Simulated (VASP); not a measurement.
B3F2: relaxation of cell and atoms with PBE

The system is B3F2.

```
B F
1.0
     2.55946    0.00000    0.00000
    -1.27973    2.21656    0.00000
     0.00000    0.00000   11.00087
B F
3 2
Direct
  0.00000 0.00000 0.00000
  0.33333 0.66667 0.45502
  0.66667 0.33333 0.54498
  0.33333 0.66667 0.33459
  0.66667 0.33333 0.66541
```

```json
{"Program": "VASP 6.6.1", "Task": "relaxation of cell and atoms", "Functional": "PBE", "Potentials or basis": "VASP PAW PBE potentials, release 64 (B, F)", "Cutoff": "600 eV", "k mesh": "18 × 18 × 4", "Occupations": "gaussian, width 0.1 eV", "Spin": "no spin polarisation", "Dipole correction": "no", "Further INCAR settings": "ALGO = Normal; EDIFF = 1e-06; IBRION = 2; EDIFFG = -0.01; NSW = 100; ISIF = 3"}
```

```yaml
Relaxed_volume: 11.68 Å³/atom
Relaxed_cell: a = 2.557 Å, b = 2.557 Å, c = 10.313 Å, α = 90.00°, β = 90.00°, γ = 120.00°
Space_group_after_relaxing_to_0.1_Å: P-3m1 (No. 164)
Energy_gained_by_relaxing: 1.6 meV/atom
Ionic_steps: 34
Pressure_after_relaxing: 0.0 GPa
Band_gap_on_the_k_mesh: zero (an odd number of electrons rules out a gap without spin polarisation)
```

Forces on the atoms (eV/Å):
```
B    0.000  0.000  0.000
B    0.000  0.000  0.002
B    0.000  0.000 -0.002
F    0.000  0.000  0.003
F    0.000  0.000 -0.003
```

Step by step:
```
step  energy change (eV)  largest force (eV/Å)  pressure (GPa)  volume (Å³)
   1              0.0000                0.2984            0.33        62.41
   2              0.0341                1.3468           -2.27        62.64
   3             -0.0017                0.0170           -0.17        62.45
   4             -0.0017                0.0216           -0.18        62.45
   5             -0.0018                0.0243           -0.12        62.35
   6             -0.0021                0.0328            0.06        62.04
   7             -0.0017                0.0621            0.45        61.43
   8             -0.0021                0.0376            0.15        61.91
   9             -0.0022                0.0342            0.12        61.87
  10             -0.0023                0.0296            0.07        61.76
  11             -0.0022                0.1166           -0.01        61.53
  12             -0.0024                0.0522            0.06        61.69
  13             -0.0025                0.0298            0.00        61.66
  14             -0.0027                0.0598           -0.15        61.55
  15             -0.0027                0.0885           -0.22        61.51
  16             -0.0027                0.0886           -0.22        61.50
  17             -0.0028                0.0892           -0.22        61.46
  18             -0.0030                0.0900           -0.22        61.38
  19             -0.0035                0.0909           -0.23        61.22
  20             -0.0043                0.0920           -0.24        60.89
  21             -0.0058                0.0852           -0.24        60.25
  22             -0.0078                0.0364           -0.09        58.96
  23             -0.0040                0.2175            0.83        56.36
  24             -0.0079                0.1036            0.35        58.40
  25             -0.0081                0.0465            0.07        58.09
  26             -0.0081                0.0187            0.13        58.17
  27             -0.0081                0.0183            0.15        58.17
  28             -0.0080                0.0617            0.24        58.29
  29             -0.0081                0.0279            0.16        58.19
  30             -0.0081                0.0232            0.14        58.18
  31             -0.0081                0.0186            0.11        58.24
  32             -0.0081                0.0169            0.01        58.40
  33             -0.0081                0.0118           -0.02        58.42
  34             -0.0081                0.0029           -0.01        58.41
```

Final structure:
```
CELL_PARAMETERS angstrom
2.55727 0.00000 0.00000
-1.27863 2.21466 0.00000
0.00000 0.00000 10.31330
ATOMIC_POSITIONS crystal
B 0.00000 0.00000 0.00000
B 0.33333 0.66667 0.45228
B 0.66667 0.33333 0.54772
F 0.33333 0.66667 0.32302
F 0.66667 0.33333 0.67698
```

Levels at points of the mesh, in eV from the Fermi level:
| k point | band 8 | band 9 | band 10 | band 11 | band 12 | band 13 | band 14 | band 15 |
| --- | --- | --- | --- | --- | --- | --- | --- | --- |
| (0.00, 0.00, 0.00) | -4.40 | -4.29 | -4.29 | -1.07 | 3.18 | 5.25 | 5.25 | 7.11 |
| (0.50, 0.00, 0.00) | -5.20 | -4.88 | -4.58 | -2.47 | -2.43 | 1.84 | 3.01 | 5.82 |
| (0.00, 0.00, 0.50) | -4.40 | -4.29 | -4.29 | -1.02 | 3.01 | 5.25 | 5.25 | 8.00 |
| (0.50, 0.00, 0.50) | -5.20 | -4.88 | -4.58 | -2.47 | -2.43 | 1.84 | 3.01 | 5.82 |

Run time: 16 min on 1 thread of Intel(R) Xeon(R) 6975P-C (Granite Rapids), with other jobs on the host, peak memory 0.27 GiB.

Caveat: this functional lacks dispersion, which binds layers or chains, so the pressure and a relaxed spacing across them are unreliable; an odd number of electrons without spin polarisation forces a metal; a magnetic or distorted state may lie lower.
